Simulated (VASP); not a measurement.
# LuH2 (R3m) in VASP: electric field gradients with r2SCAN

Aim: the electric field gradients of LuH2 with r2SCAN.

Program: VASP 6.6.1. These are calculated values, not measurements. Logs are shortened: lines on timing, memory, paths and dates and some standing lists are left out, and cuts for length are marked.

## Step 1: The cell of the first run

The structure is trigonal, space group R3m (No. 160). Conventional cell: a = 3.528 Å, b = 3.528 Å, c = 8.642 Å, α = 90.00°, β = 90.00°, γ = 120.00°. Lu (site symmetry 3m) has 1 H at 1.25 Å within 1.7 Å. H (site symmetry 3m) has 1 Lu at 1.25 Å within 1.7 Å. Within 2.7 Å of H (site symmetry 3m) lie 4 Lu at 2.05 to 2.61 Å and 3 H at 2.26 Å.

## Step 2: Electric field gradients, r2SCAN (shortest bond scaled by 0.58)

Input file POSCAR:

```
LuH2
1.0
    0.0000000000      2.4945972335      2.4945972335
    2.4945972335      0.0000000000      2.4945972335
    2.4945972335      2.4945972335      0.0000000000
Lu H
1 2
Direct
   -0.1575000000      0.0525000000      0.0525000000
    0.4075000000      0.1975000000      0.1975000000
    0.7500000000      0.7500000000      0.7500000000
```

Input file INCAR.step1:

```
  PREC = Accurate
  ENCUT = 520
  ISMEAR = -1
  SIGMA = 0.05
  LREAL = False
  LASPH = True
  NELM = 100
  NBANDS = 20
  GGA = PE
  ALGO = Normal
  EDIFF = 1E-4
  LWAVE = True
  LCHARG = False
```

Input file INCAR.step2:

```
  PREC = Accurate
  ENCUT = 520
  EDIFF = 1E-8
  ISMEAR = -1
  SIGMA = 0.05
  LREAL = False
  LASPH = True
  NELM = 100
  ALGO = Normal
  ISIF = 2
  LWAVE = False
  LCHARG = False
  METAGGA = R2SCAN
  LMIXTAU = True
  LEFG = True
  NBANDS = 20
  ISTART = 1
```

Input file KPOINTS:

```
regular mesh
0
Gamma
  10 10 10
```

Potentials or basis: VASP PAW PBE potentials, release 64 (Lu, H).

Run with:

```console
$ cat potpaw_PBE.64/Lu/POTCAR potpaw_PBE.64/H/POTCAR > POTCAR
$ cp INCAR.step1 INCAR
$ mpirun -np 1 vasp_std > vasp.out
$ cp INCAR.step2 INCAR
$ mpirun -np 1 vasp_std > vasp.out
```

OUTCAR:

```text
PREC = Accurate
   ENCUT = 520
   EDIFF = 1E-8
   ISMEAR = -1
   LREAL = False
   LASPH = True
   NELM = 100
   ISIF = 2
   METAGGA = R2SCAN
   ISTART = 1

 ion  position               nearest neighbor table
   1  0.843  0.053  0.053-   2 1.25   3 2.05   3 2.05   3 2.05
   2  0.407  0.197  0.197-   1 1.25
   3  0.750  0.750  0.750-   1 2.05   1 2.05   1 2.05

  LATTYP: Found a face centered cubic cell.
 ALAT       =     4.9891944670

  Lattice vectors:

 A1 = (   0.0000000000,   2.4945972335,   2.4945972335)
 A2 = (   2.4945972335,   0.0000000000,   2.4945972335)
 A3 = (   2.4945972335,   2.4945972335,   0.0000000000)

Analysis of symmetry for initial positions (statically):
=====================================================================
 Subroutine PRICEL returns:
 Original cell was already a primitive cell.

 Routine SETGRP: Setting up the symmetry group for a
 face centered cubic supercell.

 Subroutine GETGRP returns: Found  6 space group operations
 (whereof  6 operations were pure point group operations)
 out of a pool of 48 trial point group operations.

The static configuration has the point symmetry C_3v.

Analysis of symmetry for dynamics (positions and initial velocities):
=====================================================================
 Subroutine PRICEL returns:
 Original cell was already a primitive cell.

 Routine SETGRP: Setting up the symmetry group for a
 face centered cubic supercell.

 Subroutine GETGRP returns: Found  6 space group operations
 (whereof  6 operations were pure point group operations)
 out of a pool of 48 trial point group operations.

The dynamic configuration has the point symmetry C_3v.

 Subroutine INISYM returns: Found  6 space group operations
 (whereof  6 operations are pure point group operations),
 and found     1 'primitive' translations

----------------------------------------------------------------------------------------

                                     Primitive cell

  volume of cell :      31.0478

  direct lattice vectors                    reciprocal lattice vectors
     0.000000000  2.494597233  2.494597233    -0.200433157  0.200433157  0.200433157
     2.494597233  0.000000000  2.494597233     0.200433157 -0.200433157  0.200433157
     2.494597233  2.494597233  0.000000000     0.200433157  0.200433157 -0.200433157

  length of vectors
     3.527893240  3.527893240  3.527893240     0.347160412  0.347160412  0.347160412

  position of ions in fractional coordinates (direct lattice)
     0.842500000  0.052500000  0.052500000
     0.407500000  0.197500000  0.197500000
     0.750000000  0.750000000  0.750000000

  ion indices of the primitive-cell ions
   primitive index   ion index
                 1           1
                 2           2
                 3           3

----------------------------------------------------------------------------------------

 KPOINTS: regular mesh

Automatic generation of k-mesh.
 Grid dimensions read from file:
 generate k-points for:   10   10   10

 Generating k-lattice:

  Cartesian coordinates                     Fractional coordinates (reciprocal lattice)
    -0.020043316  0.020043316  0.020043316     0.100000000  0.000000000  0.000000000
     0.020043316 -0.020043316  0.020043316     0.000000000  0.100000000  0.000000000
     0.020043316  0.020043316 -0.020043316     0.000000000  0.000000000  0.100000000

  Length of vectors
     0.034716041  0.034716041  0.034716041

  Shift w.r.t. Gamma in fractional coordinates (k-lattice)
     0.000000000  0.000000000  0.000000000

 Subroutine IBZKPT returns following result:
 ===========================================

 Found    116 irreducible k-points:

 Following reciprocal coordinates:
            Coordinates               Weight
  0.000000  0.000000  0.000000      1.000000
  0.100000  0.000000  0.000000      2.000000
  0.000000  0.100000  0.000000      6.000000
  0.200000  0.000000  0.000000      2.000000
  0.000000  0.200000  0.000000      6.000000
  0.300000  0.000000  0.000000      2.000000
[... 16 lines left out ...]
  0.000000  0.500000  0.100000     12.000000
  0.100000  0.000000  0.500000      6.000000
 [... further k-points ...]
   k-points           NKPTS =    116   k-points in BZ     NKDIM =    116   number of bands    NBANDS=     20
   number of dos      NEDOS =    301   number of ions     NIONS =      3
   total plane-waves  NPLWV =  21952
   dimension x,y,z NGX =    28 NGY =   28 NGZ =   28
   dimension x,y,z NGXF=    56 NGYF=   56 NGZF=   56
   ions per type =               1   2
   NGX,Y,Z   is equivalent  to a cutoff of  13.19, 13.19, 13.19 a.u.
   NGXF,Y,Z  is equivalent  to a cutoff of  26.39, 26.39, 26.39 a.u.
 SYSTEM =  unknown system
   PREC   = accura    normal or accurate (medium, high low for compatibility)
   ISTART =      1    job   : 0-new  1-cont  2-samecut
   ICHARG =      0    charge: 1-file 2-atom 10-const
   ISPIN  =      1    spin polarized calculation?
   LNONCOLLINEAR =      F non collinear calculations
   LSORBIT =      F    spin-orbit coupling
   LASPH  =      T    aspherical Exc in radial PAW
   ENCUT  =  520.0 eV  38.22 Ry    6.18 a.u.   6.56  6.56  6.56*2*pi/ulx,y,z
   NELM   =    100;   NELMIN=  2; NELMDL=  0     # of ELM steps
   EDIFF  = 0.1E-07   stopping-criterion for ELM
   LREAL  =      F    real-space projection
   EDIFFG = 0.1E-06   stopping-criterion for IOM
   NSW    =      0    number of steps for IOM
   IBRION =     -1    ionic relax: 0-MD 1-quasi-New 2-CG
   NFREE  =      0    steps in history (QN), initial steepest desc. (CG)
   ISIF   =      2    stress and relaxation
   ISYM   =      2    0-nonsym 1-usesym 2-fastsym
   POTIM  = 0.5000    time-step for ionic-motion
   TEBEG  =    0.0;   TEEND  =   0.0 temperature during run
   PSTRESS=    0.0 pullay stress
   NELECT =      27.0000    total number of electrons
   NUPDOWN=      -1.0000    fix difference up-down
   EMIN   =  10.00;   EMAX   =-10.00  energy-range for DOS
   EFERMI =   0.00;   METHOD = LEGACY
   ISMEAR =    -1;   SIGMA  =   0.05  broadening in eV -4-tet -1-fermi 0-gaus
   EFERMI_NEDOS =   21; number of points for ismear=-14 and -15
   IALGO  =     38    algorithm
   IMIX   =      4    mixing-type and parameters
     AMIX     =   0.40;   BMIX     =  1.00
     AMIX_MAG =   1.60;   BMIX_MAG =  1.00
  volume/ion in A,a.u.               =      10.35        69.84
  Fermi-wavevector in a.u.,A,eV,Ry     =   1.562616  2.952916 33.222289  2.441769
  Thomas-Fermi vector in A             =   2.665508
   LORBIT       =      0    0 simple, 1 ext, 2 COOP (PROOUT), +10 PAW based schemes
   METAGGA = R2SCAN    functional components
   LHFCALC =     F    Hartree Fock is set to
   AEXX    =    0.0000 exact exchange contribution
   IVDW    =     0    specifies the selected vdW correction
   LEPSILON=     F    determine dielectric tensor
   LRPA    =     F    only Hartree local field effects (RPA)
 non-spin polarized calculation
  energy-cutoff  :      520.00
  volume of cell :       31.05
 maximum number of plane-waves:       869
 NGX is ok and might be reduce to    28
   NGX = 13   NGY = 13   NGZ = 13

 number of electron      26.9999999 magnetization

 Free energy of the ion-electron system (eV)
  ---------------------------------------------------
  ext. energy  EPLUGINS =         0.00000000
  ---------------------------------------------------
  free energy    TOTEN  =       -41.44978296 eV

  energy without entropy =      -41.44273028  energy(sigma->0) =      -41.44625662

 E-fermi :   2.5826     XC(G=0): -11.8161

 val. band max:        2.5794093247   @ k =   0.0000   0.5000   0.2000
 cond. band min:       2.5934083252   @ k =   0.1000  -0.2000   0.3000
 fundamental gap:      0.0139990005
 Fermi energy:         2.5826479766

 k-point     1 :       0.0000    0.0000    0.0000
  band No.  band energies     occupation
      1     -55.4274      2.00000
      2     -26.3273      2.00000
      3     -25.0953      2.00000
      4     -25.0953      2.00000
      5      -6.6637      2.00000
      6      -3.5671      2.00000
[... 12 lines left out ...]
     19      13.4661      0.00000
     20      16.0652      0.00000

 k-point     2 :       0.1000    0.0000    0.0000
  band No.  band energies     occupation
      1     -55.4248      2.00000
      2     -26.3764      2.00000
      3     -25.1011      2.00000
      4     -25.1010      2.00000
      5      -6.3942      2.00000
      6      -3.5815      2.00000
[... 12 lines left out ...]
     19      12.5276      0.00000
     20      16.6127      0.00000

 k-point     3 :       0.0000    0.1000    0.0000
  band No.  band energies     occupation
      1     -55.4249      2.00000
      2     -26.3396      2.00000
      3     -25.1383      2.00000
      4     -25.1010      2.00000
      5      -6.4343      2.00000
      6      -3.5561      2.00000
[... 12 lines left out ...]
     19      13.3120      0.00000
     20      15.2855      0.00000

 k-point     4 :       0.2000    0.0000    0.0000
  band No.  band energies     occupation
      1     -55.4178      2.00000
      2     -26.5021      2.00000
      3     -25.1160      2.00000
      4     -25.1160      2.00000
      5      -5.6750      2.00000
      6      -3.5975      2.00000
[... 12 lines left out ...]
     19      11.5463      0.00000
     20      15.9004      0.00000

 k-point     5 :       0.0000    0.2000    0.0000
  band No.  band energies     occupation
      1     -55.4184      2.00000
      2     -26.3730      2.00000
      3     -25.2470      2.00000
      4     -25.1157      2.00000
      5      -5.8121      2.00000
      6      -3.5213      2.00000
[... 12 lines left out ...]
     19      12.6193      0.00000
     20      15.4555      0.00000
[... 353 lines left out ...]
      6      -3.3454      2.00000
[... 12 lines left out ...]
     19      11.1114      0.00000
     20      14.3734      0.00000

 k-point    22 :       0.5000    0.1000    0.0000
  band No.  band energies     occupation
      1     -55.3987      2.00000
      2     -26.7972      2.00000
      3     -25.1849      2.00000
      4     -25.1644      2.00000
      5      -4.3930      2.00000
      6      -3.0734      2.00000
[... 12 lines left out ...]
     19       9.9471      0.00000
     20      15.1349      0.00000

 k-point    23 :       0.0000    0.5000    0.1000
  band No.  band energies     occupation
      1     -55.4004      2.00000
      2     -26.4840      2.00000
      3     -25.4887      2.00000
      4     -25.1782      2.00000
      5      -4.0467      2.00000
      6      -3.2462      2.00000
[... 12 lines left out ...]
     19      10.9942      0.00000
     20      12.8856      0.00000

 k-point    24 :       0.1000    0.0000    0.5000
  band No.  band energies     occupation
      1     -55.4004      2.00000
      2     -26.4797      2.00000
      3     -25.5075      2.00000
      4     -25.1637      2.00000
      5      -4.0380      2.00000
      6      -3.2562      2.00000
[... 12 lines left out ...]
     19      10.8664      0.00000
     20      13.3828      0.00000

 [... further k-points ...]
[... 5 lines left out ...]
  --------------------------------------------------------------------------------------
  -------------------------------------------------------------------------------------
  Total        8.3259555      8.3259555      8.3259555     -8.4946839      8.4946839     -8.4946839
  in kB      429.6485640    429.6485640    429.6485640   -438.3555391    438.3555391   -438.3555391
  external PRESSURE =     429.6485640 kB  Pullay stress =       0.0000000 kB

 VOLUME and BASIS-vectors are now :
 -----------------------------------------------------------------------------
  energy-cutoff  :      520.00
  volume of cell :       31.05
      direct lattice vectors                 reciprocal lattice vectors
     0.000000000  2.494597233  2.494597233    -0.200433157  0.200433157  0.200433157
     2.494597233  0.000000000  2.494597233     0.200433157 -0.200433157  0.200433157
     2.494597233  2.494597233  0.000000000     0.200433157  0.200433157 -0.200433157

 POSITION                                       TOTAL-FORCE (eV/Angst)
 -----------------------------------------------------------------------------------
      0.26193      2.23266      2.23266       -13.150170     13.150170     13.150170
      0.98537      1.50923      1.50923        12.843057    -12.843057    -12.843057
      3.74190      3.74190      3.74190         0.307113     -0.307113     -0.307113
 -----------------------------------------------------------------------------------
    total drift:                               -0.000670      0.000665      0.000665

  FREE ENERGIE OF THE ION-ELECTRON SYSTEM (eV)
  ---------------------------------------------------
  free  energy   TOTEN  =       -41.4497829634 eV

  energy  without entropy=      -41.4427302762  energy(sigma->0) =      -41.44625662

 Electric field gradients (V/A^2)
---------------------------------------------------------------------
 ion       V_xx      V_yy      V_zz      V_xy      V_xz      V_yz
---------------------------------------------------------------------
   1       0.001    -0.000    -0.000    64.311    64.311   -64.307
   2      -0.000     0.000     0.000   -29.005   -29.005    29.007
   3       0.000    -0.000    -0.000     3.524     3.524    -3.523
---------------------------------------------------------------------

 Electric field gradients after diagonalization (V/A^2)
 (convention: |V_zz| > |V_xx| > |V_yy|)
----------------------------------------------------------------------
 ion       V_xx      V_yy      V_zz     asymmetry (V_yy - V_xx)/ V_zz
----------------------------------------------------------------------
   1      64.313    64.307  -128.620       0.000
   2     -29.006   -29.004    58.010       0.000
   3       3.525     3.523    -7.048       0.000
----------------------------------------------------------------------

           NMR quadrupolar parameters

 Cq : quadrupolar parameter    Cq=e*Q*V_zz/h
 eta: asymmetry parameters     (V_yy - V_xx)/ V_zz
 Q  : nuclear electric quadrupole moment in mb (millibarn)
----------------------------------------------------------------------
 ion       Cq(MHz)       eta       Q (mb)
----------------------------------------------------------------------
   1      -0.311       0.000       1.000
   2       0.140       0.000       1.000
   3      -0.017       0.000       1.000
----------------------------------------------------------------------
```

It took 5 min on 1 thread of Intel Xeon Platinum 8559C (Emerald Rapids), shared host; peak memory 0.22 GiB.

What came out:

```yaml
Free_energy: -41.4498 eV
Pressure: 43.0 GPa
Largest_force: 22.777 eV/Å
```

Forces on the atoms (eV/Å):
```
Lu  -13.150  13.150  13.150
H    12.843 -12.843 -12.843
H     0.307  -0.307  -0.307
```

Electric field gradients, principal values (V/Å²):
```tsv
atom	least	middle	greatest (by size)
1 Lu	64.307	64.313	-128.620
2 H	-29.004	-29.006	58.010
3 H	3.523	3.525	-7.048
```

Caveat: the cell differs from its parent crystal (shortest bond scaled by 0.58); without QUAD_EFG the Cq values of the log hold for a quadrupole moment of 1 mb, not for the nuclei; the PAW data sets were made with another functional, which shifts forces and pressure a little; spin-orbit coupling is left out, which moves the levels of the heavy elements.
